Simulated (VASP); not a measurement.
# TaN (P-6m2) in VASP: notebook

The runs below take TaN through single point, with r2SCAN.

All numbers are computed with VASP 6.6.1; they aren't measurements. Logs are shortened: lines on timing, memory, paths and dates and some standing lists are left out, and cuts for length are marked.

## (1) The cell of the first run

It takes space group P-6m2 (No. 187, hexagonal). The conventional cell has a = 3.171 Å, b = 3.171 Å, c = 2.654 Å, α = 90.00°, β = 90.00°, γ = 120.00°. Ta (site symmetry -6m2) has 6 N at 2.26 Å and 2 Ta at 2.65 Å within 3.0 Å. Within 3.0 Å of N (site symmetry -6m2) lie 6 Ta at 2.26 Å and 2 N at 2.65 Å.

## (2) Single point, r2SCAN (strain +0.080 along x and y, -0.080 along z)

File POSCAR:

```
TaN
1.0
    3.1710466734      0.0000000000      0.0000000000
   -1.5855233367      2.7462069757      0.0000000000
    0.0000000000      0.0000000000      2.6538490686
Ta N
1 1
Direct
    0.3333333333      0.6666666667      0.5000000000
    0.0000000000      0.0000000000      0.0000000000
```

File INCAR.step1:

```
PREC = Accurate ; ENCUT = 770
ISMEAR = 0 ; SIGMA = 0.15
LREAL = F ; LASPH = T
NELM = 120 ; NBANDS = 16
GGA = PE ; ALGO = Normal
EDIFF = 1E-5 ; LWAVE = T
LCHARG = F ; GGA_COMPAT = F
```

File INCAR.step2:

```
PREC = Accurate ; ENCUT = 770
EDIFF = 1E-6 ; ISMEAR = 0
SIGMA = 0.15 ; LREAL = F
LASPH = T ; NELM = 120
ALGO = Normal ; ISIF = 2
LWAVE = F ; LCHARG = T
METAGGA = R2SCAN ; LMIXTAU = T
LELF = T ; LVHAR = T
NBANDS = 16 ; ISTART = 1
GGA_COMPAT = F
```

File KPOINTS:

```
regular mesh
0
Gamma
  24 24 20
```

Potentials or basis: VASP PAW PBE potentials, release 64 (Ta_sv_GW, N).

Run with:

```bash
> cat potpaw_PBE.64/Ta_sv_GW/POTCAR potpaw_PBE.64/N/POTCAR > POTCAR
> cp INCAR.step1 INCAR
> mpirun -np 1 vasp_std > vasp.out
> cp INCAR.step2 INCAR
> mpirun -np 1 vasp_std > vasp.out
```

OUTCAR:

```text
PREC = Accurate
   ENCUT = 770
   EDIFF = 1E-6
   ISMEAR = 0
   LREAL = F
   LASPH = T
   NELM = 120
   ISIF = 2
   METAGGA = R2SCAN
   ISTART = 1

 ion  position               nearest neighbor table
   1  0.333  0.667  0.500-   2 2.26   2 2.26   2 2.26   2 2.26   2 2.26   2 2.26
   2  0.000  0.000  0.000-   1 2.26   1 2.26   1 2.26   1 2.26   1 2.26   1 2.26

  LATTYP: Found a hexagonal cell.
 ALAT       =     3.1710466734
 C/A-ratio  =     0.8369000339

  Lattice vectors:

 A1 = (   3.1710466734,   0.0000000000,   0.0000000000)
 A2 = (  -1.5855233367,   2.7462069757,   0.0000000000)
 A3 = (   0.0000000000,   0.0000000000,   2.6538490686)

Analysis of symmetry for initial positions (statically):
=====================================================================
 Subroutine PRICEL returns:
 Original cell was already a primitive cell.

 Routine SETGRP: Setting up the symmetry group for a
 hexagonal supercell.

 Subroutine GETGRP returns: Found 12 space group operations
 (whereof 12 operations were pure point group operations)
 out of a pool of 24 trial point group operations.

The static configuration has the point symmetry D_3h.

Analysis of symmetry for dynamics (positions and initial velocities):
=====================================================================
 Subroutine PRICEL returns:
 Original cell was already a primitive cell.

 Routine SETGRP: Setting up the symmetry group for a
 hexagonal supercell.

 Subroutine GETGRP returns: Found 12 space group operations
 (whereof 12 operations were pure point group operations)
 out of a pool of 24 trial point group operations.

The dynamic configuration has the point symmetry D_3h.

 Subroutine INISYM returns: Found 12 space group operations
 (whereof 12 operations are pure point group operations),
 and found     1 'primitive' translations

----------------------------------------------------------------------------------------

                                     Primitive cell

  volume of cell :      23.1106

  direct lattice vectors                    reciprocal lattice vectors
     3.171046673  0.000000000  0.000000000     0.315353290  0.182069307  0.000000000
    -1.585523337  2.746206976  0.000000000     0.000000000  0.364138613  0.000000000
     0.000000000  0.000000000  2.653849069     0.000000000  0.000000000  0.376811180

  length of vectors
     3.171046673  3.171046673  2.653849069     0.364138613  0.364138613  0.376811180

  position of ions in fractional coordinates (direct lattice)
     0.333333333  0.666666667  0.500000000
     0.000000000  0.000000000  0.000000000

  ion indices of the primitive-cell ions
   primitive index   ion index
                 1           1
                 2           2

----------------------------------------------------------------------------------------

 KPOINTS: regular mesh

Automatic generation of k-mesh.
 Grid dimensions read from file:
 generate k-points for:   24   24   20

 Generating k-lattice:

  Cartesian coordinates                     Fractional coordinates (reciprocal lattice)
     0.013139720  0.007586221  0.000000000     0.041666667  0.000000000  0.000000000
     0.000000000  0.015172442  0.000000000     0.000000000  0.041666667  0.000000000
     0.000000000  0.000000000  0.018840559     0.000000000  0.000000000  0.050000000

  Length of vectors
     0.015172442  0.015172442  0.018840559

  Shift w.r.t. Gamma in fractional coordinates (k-lattice)
     0.000000000  0.000000000  0.000000000

 Subroutine IBZKPT returns following result:
 ===========================================

 Found    671 irreducible k-points:

 Following reciprocal coordinates:
            Coordinates               Weight
  0.000000  0.000000  0.000000      1.000000
  0.041667  0.000000  0.000000      6.000000
  0.083333 -0.000000  0.000000      6.000000
  0.125000 -0.000000  0.000000      6.000000
  0.166667  0.000000  0.000000      6.000000
  0.208333  0.000000  0.000000      6.000000
[... 16 lines left out ...]
  0.416667  0.041667  0.000000     12.000000
  0.458333  0.041667  0.000000     12.000000
 [... further k-points ...]
   k-points           NKPTS =    671   k-points in BZ     NKDIM =    671   number of bands    NBANDS=     16
   number of dos      NEDOS =    301   number of ions     NIONS =      2
   total plane-waves  NPLWV =  21600
   dimension x,y,z NGX =    30 NGY =   30 NGZ =   24
   dimension x,y,z NGXF=    60 NGYF=   60 NGZF=   48
   ions per type =               1   1
   NGX,Y,Z   is equivalent  to a cutoff of  15.73, 15.73, 15.03 a.u.
   NGXF,Y,Z  is equivalent  to a cutoff of  31.46, 31.46, 30.07 a.u.
 SYSTEM =  unknown system
   PREC   = accura    normal or accurate (medium, high low for compatibility)
   ISTART =      1    job   : 0-new  1-cont  2-samecut
   ICHARG =      0    charge: 1-file 2-atom 10-const
   ISPIN  =      1    spin polarized calculation?
   LNONCOLLINEAR =      F non collinear calculations
   LSORBIT =      F    spin-orbit coupling
   LASPH  =      T    aspherical Exc in radial PAW
   ENCUT  =  770.0 eV  56.59 Ry    7.52 a.u.   7.17  7.17  6.00*2*pi/ulx,y,z
   NELM   =    120;   NELMIN=  2; NELMDL=  0     # of ELM steps
   EDIFF  = 0.1E-05   stopping-criterion for ELM
   LREAL  =      F    real-space projection
   EDIFFG = 0.1E-04   stopping-criterion for IOM
   NSW    =      0    number of steps for IOM
   IBRION =     -1    ionic relax: 0-MD 1-quasi-New 2-CG
   NFREE  =      0    steps in history (QN), initial steepest desc. (CG)
   ISIF   =      2    stress and relaxation
   ISYM   =      2    0-nonsym 1-usesym 2-fastsym
   POTIM  = 0.5000    time-step for ionic-motion
   TEBEG  =    0.0;   TEEND  =   0.0 temperature during run
   PSTRESS=    0.0 pullay stress
   NELECT =      18.0000    total number of electrons
   NUPDOWN=      -1.0000    fix difference up-down
   EMIN   =  10.00;   EMAX   =-10.00  energy-range for DOS
   EFERMI =   0.00;   METHOD = LEGACY
   ISMEAR =     0;   SIGMA  =   0.15  broadening in eV -4-tet -1-fermi 0-gaus
   EFERMI_NEDOS =   21; number of points for ismear=-14 and -15
   IALGO  =     38    algorithm
   IMIX   =      4    mixing-type and parameters
     AMIX     =   0.40;   BMIX     =  1.00
     AMIX_MAG =   1.60;   BMIX_MAG =  1.00
  volume/ion in A,a.u.               =      11.56        77.98
  Fermi-wavevector in a.u.,A,eV,Ry     =   1.506243  2.846386 30.868451  2.268767
  Thomas-Fermi vector in A             =   2.616986
   LORBIT       =      0    0 simple, 1 ext, 2 COOP (PROOUT), +10 PAW based schemes
   METAGGA = R2SCAN    functional components
   LHFCALC =     F    Hartree Fock is set to
   AEXX    =    0.0000 exact exchange contribution
   IVDW    =     0    specifies the selected vdW correction
   LEPSILON=     F    determine dielectric tensor
   LRPA    =     F    only Hartree local field effects (RPA)
 non-spin polarized calculation
 Gauss-broadening in eV      SIGMA  =   0.15
  energy-cutoff  :      770.00
  volume of cell :       23.11
 maximum number of plane-waves:      1144
 NGX is ok and might be reduce to    30

 number of electron      18.0000000 magnetization

 Free energy of the ion-electron system (eV)
  ---------------------------------------------------
  ext. energy  EPLUGINS =         0.00000000
  ---------------------------------------------------
  free energy    TOTEN  =       -62.13382150 eV

  energy without entropy =      -62.13123346  energy(sigma->0) =      -62.13252748

 E-fermi :  11.4782     XC(G=0): -14.1641

 val. band max:       11.4702922058   @ k =   0.0000   0.0000   0.3500
 cond. band min:      11.4789348926   @ k =   0.0417   0.0000   0.4500
 fundamental gap:      0.0086426868
 Fermi energy:        11.4782375022

 k-point     1 :       0.0000    0.0000    0.0000
  band No.  band energies     occupation
      1     -59.3117      2.00000
      2     -24.8341      2.00000
      3     -24.8341      2.00000
      4     -24.3804      2.00000
      5      -6.9409      2.00000
      6       5.8534      2.00000
[... 8 lines left out ...]
     15      25.5614      0.00000
     16      26.6383      0.00000

 k-point     2 :       0.0417    0.0000    0.0000
  band No.  band energies     occupation
      1     -59.3112      2.00000
      2     -24.8441      2.00000
      3     -24.8363      2.00000
      4     -24.3794      2.00000
      5      -6.9131      2.00000
      6       5.7581      2.00000
[... 8 lines left out ...]
     15      25.4267      0.00000
     16      26.6940      0.00000

 k-point     3 :       0.0833   -0.0000    0.0000
  band No.  band energies     occupation
      1     -59.3097      2.00000
      2     -24.8734      2.00000
      3     -24.8426      2.00000
      4     -24.3766      2.00000
      5      -6.8315      2.00000
      6       5.5058      2.00000
[... 8 lines left out ...]
     15      25.1887      0.00000
     16      26.8577      0.00000

 k-point     4 :       0.1250   -0.0000    0.0000
  band No.  band energies     occupation
      1     -59.3073      2.00000
      2     -24.9196      2.00000
      3     -24.8526      2.00000
      4     -24.3722      2.00000
      5      -6.7011      2.00000
      6       5.1611      2.00000
[... 8 lines left out ...]
     15      24.9771      0.00000
     16      27.1197      0.00000
[... 324 lines left out ...]
 k-point    22 :       0.3750    0.0417    0.0000
  band No.  band energies     occupation
      1     -59.2844      2.00000
      2     -25.3353      2.00000
      3     -24.9517      2.00000
      4     -24.3298      2.00000
      5      -5.4187      2.00000
      6       3.2341      2.00000
[... 8 lines left out ...]
     15      23.3508      0.00000
     16      26.8521      0.00000

 k-point    23 :       0.4167    0.0417    0.0000
  band No.  band energies     occupation
      1     -59.2824      2.00000
      2     -25.3696      2.00000
      3     -24.9600      2.00000
      4     -24.3262      2.00000
      5      -5.3048      2.00000
      6       3.1290      2.00000
[... 8 lines left out ...]
     15      22.6073      0.00000
     16      26.9528      0.00000

 k-point    24 :       0.4583    0.0417    0.0000
  band No.  band energies     occupation
      1     -59.2814      2.00000
      2     -25.3872      2.00000
      3     -24.9643      2.00000
      4     -24.3243      2.00000
      5      -5.2456      2.00000
      6       3.0773      2.00000
[... 8 lines left out ...]
     15      22.0349      0.00000
     16      27.0536      0.00000

 [... further k-points ...]

------------------------ aborting loop because EDIFF is reached ----------------------------------------

  FORCE on cell =-STRESS in cart. coord.  units (eV):
  Direction    XX          YY          ZZ          XY          YZ          ZX
  --------------------------------------------------------------------------------------
  -------------------------------------------------------------------------------------
  Total       -6.4224517     -6.4224517      7.5314981     -0.0000000      0.0000000      0.0000000
  in kB     -445.2452653   -445.2452653    522.1314291     -0.0000000      0.0000000      0.0000000
  external PRESSURE =    -122.7863672 kB  Pullay stress =       0.0000000 kB

 VOLUME and BASIS-vectors are now :
 -----------------------------------------------------------------------------
  energy-cutoff  :      770.00
  volume of cell :       23.11
      direct lattice vectors                 reciprocal lattice vectors
     3.171046673  0.000000000  0.000000000     0.315353290  0.182069307  0.000000000
    -1.585523337  2.746206976  0.000000000     0.000000000  0.364138613  0.000000000
     0.000000000  0.000000000  2.653849069     0.000000000  0.000000000  0.376811180

 POSITION                                       TOTAL-FORCE (eV/Angst)
 -----------------------------------------------------------------------------------
     -0.00000      1.83080      1.32692        -0.000000      0.000000      0.000000
      0.00000      0.00000      0.00000         0.000000     -0.000000      0.000000
 -----------------------------------------------------------------------------------
    total drift:                                0.000000     -0.000000     -0.000000

  FREE ENERGIE OF THE ION-ELECTRON SYSTEM (eV)
  ---------------------------------------------------
  free  energy   TOTEN  =       -62.1338214954 eV

  energy  without entropy=      -62.1312334583  energy(sigma->0) =      -62.13252748
```

Wall time 10 min (1 thread of Intel Xeon 6975P-C (Granite Rapids), shared host); peak memory 0.57 GiB.

What came out:

```
Free energy            : -62.1338 eV
Pressure               : -12.3 GPa
Band gap on the k mesh : zero (bands 9 and 10 overlap by 0.86 eV)
```

Levels at points of the mesh, in eV from the Fermi level:
| k point | band 6 | band 7 | band 8 | band 9 | band 10 | band 11 | band 12 | band 13 |
| --- | --- | --- | --- | --- | --- | --- | --- | --- |
| (0.00, 0.00, 0.00) | -5.62 | -5.62 | -4.22 | -1.83 | 0.94 | 4.22 | 4.22 | 4.46 |
| (0.50, 0.00, 0.00) | -8.42 | -4.03 | -3.67 | -3.46 | 2.17 | 3.89 | 3.91 | 5.94 |
| (0.00, 0.00, 0.50) | -9.07 | -4.78 | -4.78 | 0.17 | 0.17 | 2.28 | 2.28 | 3.86 |
| (0.50, 0.00, 0.50) | -7.34 | -6.41 | -5.92 | -0.05 | 3.44 | 4.18 | 5.84 | 6.07 |

Caveat: the cell differs from its parent crystal (strain +0.080 along x and y, -0.080 along z); the stress differs along the axes, from -45 to 52 GPa; the PAW data sets were made with another functional, which shifts forces and pressure a little; spin-orbit coupling is left out, which moves the levels of the heavy elements.

(Continued in part 2 of 3.)

The gap in the log of VASP goes by the Fermi energy; the results here count the filled bands.